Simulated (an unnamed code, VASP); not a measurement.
**Two plane-wave programs on Ga4As3P**

```xyz
8
Lattice="4.0191 0.0000 0.0000 0.0000 4.0192 5.6854 0.0000 -4.0192 5.6854" Properties=species:S:1:pos:R:3 pbc="T T T"
Ga    0.0000   -1.9667    8.5546
Ga    2.0096    0.0000   11.3170
Ga    2.0096    0.0000    5.6884
Ga    0.0000    1.9667    8.5546
P     0.0000    0.0000    9.9494
As    2.0096   -2.0111    7.1071
As    0.0000    0.0000    4.2616
As    2.0096    2.0111    7.1071
```

Alike in both runs: functional PBE; k mesh 10 × 6 × 6; occupations gaussian, width 0.02 eV; no spin polarisation.

The unnamed code relaxed the structure, and its values are those at the end. VASP's run is a single point on that final structure, the one shown.

|  | VASP | unnamed code |
| --- | --- | --- |
| version | VASP 6.6.1 | unnamed code |
| potentials or method | VASP PAW PBE potentials, release 64 (Ga_d, P, As) | scalar-relativistic, plane waves, PAW |
| plane-wave cutoff (eV) | 520 | 420 |
| valence electrons in the cell | 72 | 102 |

```csv
,VASP,unnamed code,unnamed code less VASP
gap on the k mesh at the Fermi level (eV),0.44,0.44,0.000
least direct gap on the mesh (eV),0.44,0.44,0.000
pressure (GPa),0.2,0.0,-0.15
rms of the force components (eV/Å),0.005,0.003,-0.0018
```

VASP's potentials hold 72 valence electrons a cell and the unnamed code's 102, so a difference there can come from the potentials and not from the codes.

Cost of the runs:

- unnamed code: 67 s of wall time on 4 threads of an Arm Neoverse V1, started by `dft run input.yaml --threads 4 --pin off --max-ram 8192MiB --backend cpu --events-out ev --progress --plain --runs-dir out`.

Each time is that of a single run on a shared host, so it is rough. The unnamed code's time covers its whole relaxation, of 2 steps. The unnamed code was a development build.
